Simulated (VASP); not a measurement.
# Si3Ge in VASP: further runs

Runs on Si3Ge. Level: HSE06. Tasks: single point.

Everything below comes from runs of VASP 6.6.1. Logs are shortened: lines on timing, memory, paths and dates and some standing lists are left out, and cuts for length are marked.

### Step 1. The cell of the first run

Symmetry: P-4m2, No. 115, tetragonal system. Conventional cell: a = 4.065 Å, b = 4.065 Å, c = 5.297 Å, α = 90.00°, β = 90.00°, γ = 90.00°. Si (site symmetry 2mm) has 2 Si at 2.41 Å and 2 Ge at 2.44 Å within 3.2 Å. Si (site symmetry -4m2) has 4 Si at 2.41 Å within 3.2 Å. Ge (site symmetry -4m2) has 4 Si at 2.44 Å within 3.2 Å.

### Step 2. Single point, HSE06 (epitaxial xy strain +4.5%)

The input, POSCAR:

```
Si3Ge
1.0
    4.0650050138      0.0000000000      0.0000000000
    0.0000000000      4.0650050138      0.0000000000
    0.0000000000      0.0000000000      5.2970843169
Si Ge
3 1
Direct
    0.5000000000      0.0000000000      0.7554557209
    0.5000000000      0.5000000000      0.0000000000
    0.0000000000      0.5000000000      0.2445442791
    0.0000000000      0.0000000000      0.5000000000
```

The input, INCAR.step1:

```
ALGO = Normal ; EDIFF = 1E-5
ENCUT = 520 ; GGA = PE
ISIF = 2 ; ISMEAR = -1
KPAR = 2 ; LASPH = True
LCHARG = False ; LREAL = False
LWAVE = True ; NBANDS = 21
NELM = 80 ; PREC = Accurate
SIGMA = 0.02
```

The input, INCAR.step2:

```
ALGO = Normal ; EDIFF = 1E-6
ENCUT = 520 ; GGA = PE
HFSCREEN = 0.2079 ; ISIF = 2
ISMEAR = -1 ; ISTART = 1
KPAR = 2 ; LASPH = True
LCHARG = False ; LHFCALC = True
LREAL = False ; LWAVE = False
NBANDS = 21 ; NELM = 80
PREC = Accurate ; PRECFOCK = Normal
SIGMA = 0.02
```

The input, KPOINTS:

```
k-points
0
Gamma
  4 4 4
```

Potentials or basis: VASP PAW PBE potentials, release 64 (Si, Ge_d).

The run is started by

```console
$ cat potpaw_PBE.64/Si/POTCAR potpaw_PBE.64/Ge_d/POTCAR > POTCAR
$ cp INCAR.step1 INCAR
$ mpirun -np 2 vasp_std > vasp.out
$ cp INCAR.step2 INCAR
$ mpirun -np 2 vasp_std > vasp.out
```

OUTCAR:

```text
EDIFF = 1E-6
   ENCUT = 520
   GGA = PE
   HFSCREEN = 0.2079
   ISIF = 2
   ISMEAR = -1
   ISTART = 1
   LASPH = True
   LHFCALC = True
   LREAL = False
   NELM = 80
   PREC = Accurate
   PRECFOCK = Normal

 ion  position               nearest neighbor table
   1  0.500  0.000  0.755-   2 2.41   2 2.41   4 2.44   4 2.44
   2  0.500  0.500  0.000-   1 2.41   3 2.41   1 2.41   3 2.41
   3  0.000  0.500  0.245-   2 2.41   2 2.41   4 2.44   4 2.44
   4  0.000  0.000  0.500-   1 2.44   3 2.44   3 2.44   1 2.44

  LATTYP: Found a simple tetragonal cell.
 ALAT       =     4.0650050138
 C/A-ratio  =     1.3030941657

  Lattice vectors:

 A1 = (   4.0650050138,   0.0000000000,   0.0000000000)
 A2 = (   0.0000000000,   4.0650050138,   0.0000000000)
 A3 = (   0.0000000000,   0.0000000000,   5.2970843169)

Analysis of symmetry for initial positions (statically):
=====================================================================
 Subroutine PRICEL returns:
 Original cell was already a primitive cell.

 Routine SETGRP: Setting up the symmetry group for a
 simple tetragonal supercell.

 Subroutine GETGRP returns: Found  8 space group operations
 (whereof  8 operations were pure point group operations)
 out of a pool of 16 trial point group operations.

The static configuration has the point symmetry D_2d.

Analysis of symmetry for dynamics (positions and initial velocities):
=====================================================================
 Subroutine PRICEL returns:
 Original cell was already a primitive cell.

 Routine SETGRP: Setting up the symmetry group for a
 simple tetragonal supercell.

 Subroutine GETGRP returns: Found  8 space group operations
 (whereof  8 operations were pure point group operations)
 out of a pool of 16 trial point group operations.

The dynamic configuration has the point symmetry D_2d.

 Subroutine INISYM returns: Found  8 space group operations
 (whereof  8 operations are pure point group operations),
 and found     1 'primitive' translations

----------------------------------------------------------------------------------------

                                     Primitive cell

  volume of cell :      87.5304

  direct lattice vectors                    reciprocal lattice vectors
     4.065005014  0.000000000  0.000000000     0.246002157  0.000000000  0.000000000
     0.000000000  4.065005014  0.000000000     0.000000000  0.246002157  0.000000000
     0.000000000  0.000000000  5.297084317     0.000000000  0.000000000  0.188783100

  length of vectors
     4.065005014  4.065005014  5.297084317     0.246002157  0.246002157  0.188783100

  position of ions in fractional coordinates (direct lattice)
     0.500000000  0.000000000  0.755455721
     0.500000000  0.500000000  0.000000000
     0.000000000  0.500000000  0.244544279
     0.000000000  0.000000000  0.500000000

  ion indices of the primitive-cell ions
   primitive index   ion index
                 1           1
                 2           2
                 3           3
                 4           4

----------------------------------------------------------------------------------------

 KPOINTS: k-points

Automatic generation of k-mesh.
 Grid dimensions read from file:
 generate k-points for:    4    4    4

 Generating k-lattice:

  Cartesian coordinates                     Fractional coordinates (reciprocal lattice)
     0.061500539  0.000000000  0.000000000     0.250000000  0.000000000  0.000000000
     0.000000000  0.061500539  0.000000000     0.000000000  0.250000000  0.000000000
     0.000000000  0.000000000  0.047195775     0.000000000  0.000000000  0.250000000

  Length of vectors
     0.061500539  0.061500539  0.047195775

  Shift w.r.t. Gamma in fractional coordinates (k-lattice)
     0.000000000  0.000000000  0.000000000

 Subroutine IBZKPT returns following result:
 ===========================================

 Found     18 irreducible k-points:

 Following reciprocal coordinates:
            Coordinates               Weight
  0.000000  0.000000  0.000000      1.000000
  0.250000  0.000000  0.000000      4.000000
  0.500000  0.000000  0.000000      2.000000
  0.250000  0.250000  0.000000      4.000000
  0.500000  0.250000  0.000000      4.000000
  0.500000  0.500000  0.000000      1.000000
[... 10 lines left out ...]
  0.500000  0.250000  0.500000      4.000000
  0.500000  0.500000  0.500000      1.000000
   k-points           NKPTS =     18   k-points in BZ     NKDIM =     64   number of bands    NBANDS=     21
   number of dos      NEDOS =    301   number of ions     NIONS =      4
   total plane-waves  NPLWV =  36000
   dimension x,y,z NGX =    30 NGY =   30 NGZ =   40
   dimension x,y,z NGXF=    60 NGYF=   60 NGZF=   80
   ions per type =               3   1
   NGX,Y,Z   is equivalent  to a cutoff of  12.27, 12.27, 12.55 a.u.
   NGXF,Y,Z  is equivalent  to a cutoff of  24.54, 24.54, 25.11 a.u.
 SYSTEM =  unknown system
   PREC   = accura    normal or accurate (medium, high low for compatibility)
   ISTART =      1    job   : 0-new  1-cont  2-samecut
   ICHARG =      0    charge: 1-file 2-atom 10-const
   ISPIN  =      1    spin polarized calculation?
   LNONCOLLINEAR =      F non collinear calculations
   LSORBIT =      F    spin-orbit coupling
   LASPH  =      T    aspherical Exc in radial PAW
   ENCUT  =  520.0 eV  38.22 Ry    6.18 a.u.   7.56  7.56  9.85*2*pi/ulx,y,z
   NELM   =     80;   NELMIN=  2; NELMDL=  0     # of ELM steps
   EDIFF  = 0.1E-05   stopping-criterion for ELM
   LREAL  =      F    real-space projection
   EDIFFG = 0.1E-04   stopping-criterion for IOM
   NSW    =      0    number of steps for IOM
   IBRION =     -1    ionic relax: 0-MD 1-quasi-New 2-CG
   NFREE  =      0    steps in history (QN), initial steepest desc. (CG)
   ISIF   =      2    stress and relaxation
   ISYM   =      3    0-nonsym 1-usesym 2-fastsym
   POTIM  = 0.5000    time-step for ionic-motion
   TEBEG  =    0.0;   TEEND  =   0.0 temperature during run
   PSTRESS=    0.0 pullay stress
   NELECT =      26.0000    total number of electrons
   NUPDOWN=      -1.0000    fix difference up-down
   EMIN   =  10.00;   EMAX   =-10.00  energy-range for DOS
   EFERMI =   0.00;   METHOD = LEGACY
   ISMEAR =    -1;   SIGMA  =   0.02  broadening in eV -4-tet -1-fermi 0-gaus
   EFERMI_NEDOS =   21; number of points for ismear=-14 and -15
   IALGO  =     38    algorithm
   IMIX   =      1    mixing-type and parameters
     AMIX     =   0.40;   BMIX     =  1.00
     AMIX_MAG =   1.60;   BMIX_MAG =  1.00
  volume/ion in A,a.u.               =      21.88       147.67
  Fermi-wavevector in a.u.,A,eV,Ry     =   1.092311  2.064168 16.233697  1.193143
  Thomas-Fermi vector in A             =   2.228574
   LORBIT       =      0    0 simple, 1 ext, 2 COOP (PROOUT), +10 PAW based schemes
   GGA     = PE    functional components
   LHFCALC =     T    Hartree Fock is set to
   PRECFOCK=normal    Normal, Fast or Accurate (Low or Medium for compatibility)
   ENCUT4O =  -1.0   cutoff for four orbital integrals eV
   NKREDX  =     1    reduce k-point grid by
   NKREDY  =     1    reduce k-point grid by
   NKREDZ  =     1    reduce k-point grid by
   AEXX    =    0.2500 exact exchange contribution
   HFSCREEN=    0.2079 screening length (either q_TF or 0.3 A-1)
   HFSCREENC=   0.2079 screening length for correlation (either q_TF or 0.3 A-1)
   ENCUTFOCK=  -1.0 apply spherical cutoff to Coloumb kernel
   IVDW    =     0    specifies the selected vdW correction
   LEPSILON=     F    determine dielectric tensor
   LRPA    =     F    only Hartree local field effects (RPA)
 non-spin polarized calculation
  energy-cutoff  :      520.00
  volume of cell :       87.53
 maximum number of plane-waves:      2376
  NGX = 24; NGY = 24; NGZ = 30

 number of electron      25.9999978 magnetization

 Free energy of the ion-electron system (eV)
  ---------------------------------------------------
  ext. energy  EPLUGINS =         0.00000000
  ---------------------------------------------------
  free energy    TOTEN  =       -23.85769202 eV

  energy without entropy =      -23.85769114  energy(sigma->0) =      -23.85769158

 E-fermi :   5.2426     XC(G=0):  -7.7790

 val. band max:        5.0495127335   @ k =   0.0000   0.0000   0.0000
 cond. band min:       5.4495872875   @ k =   0.0000   0.0000   0.2500
 fundamental gap:      0.4000745540
 Fermi energy:         5.2426180344

 k-point     1 :       0.0000    0.0000    0.0000
  band No.  band energies     occupation
      1     -22.5674      2.00000
      2     -22.5674      2.00000
      3     -22.5644      2.00000
      4     -22.5520      2.00000
      5     -22.5333      2.00000
      6      -8.3547      2.00000
[... 13 lines left out ...]
     20      12.8762      0.00000
     21      12.9415      0.00000

 k-point     2 :       0.2500    0.0000    0.0000
  band No.  band energies     occupation
      1     -22.5687      2.00000
      2     -22.5674      2.00000
      3     -22.5619      2.00000
      4     -22.5511      2.00000
      5     -22.5339      2.00000
      6      -7.8205      2.00000
[... 13 lines left out ...]
     20      11.7611      0.00000
     21      13.0540      0.00000

 k-point     3 :       0.5000    0.0000    0.0000
  band No.  band energies     occupation
      1     -22.5698      2.00000
      2     -22.5673      2.00000
      3     -22.5600      2.00000
      4     -22.5498      2.00000
      5     -22.5346      2.00000
      6      -6.4784      2.00000
[... 13 lines left out ...]
     20      11.2948      0.00000
     21      11.5643      0.00000
[... 313 lines left out ...]
 k-point    17 :       0.5000    0.2500    0.5000
  band No.  band energies     occupation
      1     -22.5698      2.00000
      2     -22.5686      2.00000
      3     -22.5568      2.00000
      4     -22.5493      2.00000
      5     -22.5353      2.00000
      6      -5.6305      2.00000
[... 13 lines left out ...]
     20      13.1873      0.00000
     21      13.3012      0.00000

 k-point    18 :       0.5000    0.5000    0.5000
  band No.  band energies     occupation
      1     -22.5697      2.00000
      2     -22.5697      2.00000
      3     -22.5541      2.00000
      4     -22.5488      2.00000
      5     -22.5361      2.00000
      6      -4.5023      2.00000
[... 13 lines left out ...]
     20      11.2211      0.00000
     21      11.2211      0.00000

------------------------ aborting loop because EDIFF is reached ----------------------------------------

  FORCE on cell =-STRESS in cart. coord.  units (eV):
  Direction    XX          YY          ZZ          XY          YZ          ZX
  --------------------------------------------------------------------------------------
  -------------------------------------------------------------------------------------
  Total       -3.6937555     -3.6937555     -0.3678802      0.0000000     -0.0000000      0.0000000
  in kB      -67.6113590    -67.6113590     -6.7337654      0.0000000     -0.0000000      0.0000000
  external PRESSURE =     -47.3188278 kB  Pullay stress =       0.0000000 kB

 VOLUME and BASIS-vectors are now :
 -----------------------------------------------------------------------------
  energy-cutoff  :      520.00
  volume of cell :       87.53
      direct lattice vectors                 reciprocal lattice vectors
     4.065005014  0.000000000  0.000000000     0.246002157  0.000000000  0.000000000
     0.000000000  4.065005014  0.000000000     0.000000000  0.246002157  0.000000000
     0.000000000  0.000000000  5.297084317     0.000000000  0.000000000  0.188783100

 POSITION                                       TOTAL-FORCE (eV/Angst)
 -----------------------------------------------------------------------------------
      2.03250      0.00000      4.00171         0.000000      0.000000      0.038387
      2.03250      2.03250      0.00000        -0.000000     -0.000000      0.000000
      0.00000      2.03250      1.29537         0.000000      0.000000     -0.038387
      0.00000      0.00000      2.64854         0.000000      0.000000      0.000000
 -----------------------------------------------------------------------------------
    total drift:                                0.000014     -0.000001     -0.000002

  FREE ENERGIE OF THE ION-ELECTRON SYSTEM (eV)
  ---------------------------------------------------
  free  energy   TOTEN  =       -23.8576920199 eV

  energy  without entropy=      -23.8576911386  energy(sigma->0) =      -23.85769158
```

Run time: 18 min. Hardware: 2 MPI ranks of Intel Xeon Platinum 8259CL at 2.50GHz (Skylake/Cascade Lake), shared host; peak memory 0.32 GiB.

Results:

- Free energy: -23.8577 eV
- Pressure: -4.7 GPa
- Largest force: 0.038 eV/Å
- Band gap on the k mesh: 0.40 eV (least direct gap 0.59 eV)

Forces on the atoms (eV/Å):
```
Si   0.000  0.000  0.038
Si   0.000  0.000  0.000
Si   0.000  0.000 -0.038
Ge   0.000  0.000  0.000
```

Levels at points of the mesh, in eV from the valence-band top:
```csv
k point,band 9,band 10,band 11,band 12,band 13,band 14,band 15,band 16,band 17,band 18
"(0.00, 0.00, 0.00)",-3.77,-3.77,-0.52,-0.52,0.00,0.59,0.73,2.36,2.78,3.06
"(0.50, 0.00, 0.00)",-6.14,-3.90,-3.84,-2.32,-2.02,2.05,2.39,5.15,5.34,5.75
"(0.50, 0.50, 0.00)",-9.02,-3.19,-3.12,-3.12,-3.03,0.94,1.36,1.36,1.50,9.57
"(0.00, 0.00, 0.50)",-3.86,-2.76,-2.76,-2.47,-2.47,0.80,1.10,3.54,3.68,6.10
"(0.50, 0.00, 0.50)",-7.74,-2.19,-1.83,-1.29,-1.23,1.04,1.30,3.50,3.64,4.26
"(0.50, 0.50, 0.50)",-8.81,-4.31,-4.31,-4.30,-4.25,5.32,5.44,5.44,5.55,5.79
```

Caveat: the cell differs from its parent crystal (epitaxial xy strain +4.5%); the stress differs along the axes, from -7 to -1 GPa; the PAW data sets were made with another functional, which shifts forces and pressure a little. A k mesh can miss the band edges.

### Step 3. Single point, HSE06 (uniaxial x strain -3.1%)

The input, POSCAR:

```
Si3Ge
1.0
    3.7679544322      0.0000000000      0.0000000000
    0.0000000000      3.8880966177      0.0000000000
    0.0000000000      0.0000000000      5.4836775972
Si Ge
3 1
Direct
    0.5000000000      0.0000000000      0.7568927688
    0.5000000000      0.5000000000     -0.0020251618
    0.0000000000      0.5000000000      0.2473100897
    0.0000000000      0.0000000000      0.4978223033
```

The input, INCAR.step1:

```
  ALGO = Normal
  EDIFF = 1E-5
  ENCUT = 520
  GGA = PE
  ISIF = 2
  ISMEAR = -1
  KPAR = 2
  LASPH = T
  LCHARG = F
  LREAL = F
  LWAVE = T
  NBANDS = 21
  NELM = 100
  PREC = Accurate
  SIGMA = 0.02
```

The input, INCAR.step2:

```
  ALGO = Normal
  EDIFF = 1E-6
  ENCUT = 520
  GGA = PE
  HFSCREEN = 0.2079
  ISIF = 2
  ISMEAR = -1
  ISTART = 1
  KPAR = 2
  LASPH = T
  LCHARG = F
  LHFCALC = T
  LREAL = F
  LWAVE = F
  NBANDS = 21
  NELM = 100
  PREC = Accurate
  PRECFOCK = Normal
  SIGMA = 0.02
```

KPOINTS is that of step 2.

Potentials or basis: VASP PAW PBE potentials, release 64 (Si, Ge_d).

The run is started by

```console
$ cat potpaw_PBE.64/Si/POTCAR potpaw_PBE.64/Ge_d/POTCAR > POTCAR
$ cp INCAR.step1 INCAR
$ mpirun -np 2 vasp_std > vasp.out
$ cp INCAR.step2 INCAR
$ mpirun -np 2 vasp_std > vasp.out
```

Run time: 31 min. Hardware: 2 MPI ranks of Intel Xeon Platinum 8259CL at 2.50GHz (Skylake/Cascade Lake), shared host; peak memory 0.33 GiB.

Results (log left out):

| Property | Result |
| --- | --- |
| Free energy | -23.9526 eV |
| Pressure | 3.0 GPa |
| Largest force | 0.055 eV/Å |
| Band gap on the k mesh | 0.64 eV (least direct gap 0.87 eV) |

Forces in eV/Å, atoms in the order of the input:
```
Si   0.000  0.000  0.043
Si   0.000  0.000  0.012
Si   0.000  0.000 -0.055
Ge   0.000  0.000  0.001
```

Stress tensor (GPa, compression positive):
```
6.68 0.00 0.00
0.00 1.28 0.00
0.00 0.00 1.13
```

Levels at points of the mesh, in eV from the valence-band top:
| k point | band 10 | band 11 | band 12 | band 13 | band 14 | band 15 | band 16 | band 17 |
| --- | --- | --- | --- | --- | --- | --- | --- | --- |
| (0.00, 0.00, 0.00) | -3.22 | -0.33 | -0.30 | 0.00 | 0.87 | 1.40 | 2.89 | 3.01 |
| (0.50, 0.00, 0.00) | -4.48 | -4.43 | -1.97 | -1.67 | 2.65 | 3.03 | 5.34 | 5.52 |
| (0.00, 0.50, 0.00) | -4.54 | -4.48 | -1.68 | -1.36 | 3.00 | 3.44 | 5.55 | 5.74 |
| (0.50, 0.50, 0.00) | -3.59 | -3.52 | -3.51 | -3.45 | 0.64 | 1.08 | 1.09 | 1.23 |
| (0.00, 0.00, 0.50) | -2.66 | -2.39 | -2.26 | -1.96 | 1.38 | 1.69 | 3.65 | 3.81 |
| (0.50, 0.00, 0.50) | -1.87 | -1.73 | -1.68 | -1.52 | 1.41 | 1.86 | 3.73 | 3.81 |
| (0.00, 0.50, 0.50) | -1.66 | -1.60 | -1.59 | -1.21 | 1.72 | 2.22 | 3.73 | 4.12 |
| (0.50, 0.50, 0.50) | -4.56 | -4.56 | -4.55 | -4.49 | 4.65 | 4.81 | 4.88 | 4.96 |

Caveat: the cell differs from its parent crystal (uniaxial x strain -3.1%); the stress differs along the axes, from 1 to 7 GPa; the PAW data sets were made with another functional, which shifts forces and pressure a little.
